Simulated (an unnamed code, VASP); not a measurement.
One calculation of SnS2, two programs

```
S Sn
1.0
     3.51800    0.00000    0.00000
    -1.75900    3.04668    0.00000
     0.00000    0.00000   31.91554
S Sn
2 1
Direct
  0.00000 0.00000 0.45714
  0.66667 0.33333 0.54289
  0.33333 0.66667 0.50001
```

Alike in both runs: task single point; functional PBE; dispersion D3(BJ); k mesh 9 × 9 × 1; occupations gaussian, width 0.02 eV; no spin polarisation.

|  | VASP | unnamed code |
| --- | --- | --- |
| version | VASP 6.6.1 | unnamed code |
| potentials or method | VASP PAW PBE potentials, release 64 (S, Sn_d), cutoff 400 eV | scalar-relativistic, plane waves, PAW |
| valence electrons in the cell | 26 | 26 |

|  | VASP | unnamed code | unnamed code less VASP |
| --- | --- | --- | --- |
| gap on the k mesh at the Fermi level (eV) | 2.08 | 2.08 | 0.000 |
| least direct gap on the mesh (eV) | 2.30 | 2.30 | 0.000 |
| rms of the force components (eV/Å) | 1.090 | 1.094 | +0.0035 |

The unnamed code's warnings: structure snapped to symmetry.

How long it took:

|  | VASP | unnamed code |
| --- | --- | --- |
| wall time | not given | 4.2 s |
| run on | 1 core | 1 thread |
| processor | AMD EPYC 9R45 (Zen 5) | Intel Xeon Platinum 8488C (Sapphire Rapids) |
| launch command | `mpirun -np 1 vasp_std > vasp.out` | `dft run input.yaml --threads 1 --pin off --max-ram 3072MiB --backend cpu --events-out ev --progress --plain --runs-dir out` |

Each time is that of a single run on a host shared with other jobs, which can slow it. A run may also have computed things that aren't shown. The unnamed code was a development build. These times show the scale of the cost.
